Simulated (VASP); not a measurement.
Write the native input for VASP 6.6.1 that does the following.

- Task: single point
- Functional: PBE
- Potentials or basis: VASP PAW PBE potentials, release 64 (Fe, O)
- Cutoff: 600 eV
- k mesh: 14 × 14 × 14
- Occupations: fermi-dirac, width 0.1 eV
- Spin: no spin polarisation
- Hubbard terms: Fe d U = 6.0 eV
- Dipole correction: no
- Further INCAR settings: ALGO = Normal; EDIFF = 1e-06; NBANDS = 22

The structure of FeO lies in POSCAR:

```
FeO
1.0
    0.0000000000      4.3108000000      4.3108000000
    2.1554000000      0.0000000000      2.1554000000
    2.1554000000      2.1554000000      0.0000000000
Fe O
2 2
Direct
    0.0000000000      0.0000000000      0.0000000000
    0.5000000000      0.0000000000      0.0000000000
    0.2500000000      0.5000000000      0.5000000000
    0.7500000000      0.5000000000      0.5000000000
```

These files were run (other wordings do the same):

INCAR

```
PREC = Accurate
ENCUT = 600
EDIFF = 1E-6
ISMEAR = -1
SIGMA = 0.1
LREAL = F
LASPH = T
NELM = 200
ALGO = Normal
ISIF = 2
LWAVE = F
LCHARG = F
LMAXMIX = 4
LDAU = T
LDAUTYPE = 2
LDAUL = 2 -1
LDAUU = 6 0
LDAUJ = 0 0
LDAUPRINT = 1
GGA = PE
NBANDS = 22
GGA_COMPAT = F
```

KPOINTS

```
Automatic mesh
0
Gamma
  14 14 14
```

Potentials or basis: VASP PAW PBE potentials, release 64 (Fe, O).

Run with:

```sh
$ cat potpaw_PBE.64/Fe/POTCAR potpaw_PBE.64/O/POTCAR > POTCAR
$ mpirun -np 1 vasp_std > vasp.out
```

Results of the run:

```yaml
Pressure: -15.8 GPa
Band_gap_on_the_k_mesh: 3.54 eV
```

Caveat: the cell stands under tension; the run has no spin polarisation.

Wall time 9.6 min on 1 thread of Intel Xeon 8259CL (shared host), peak memory 0.39 GiB.
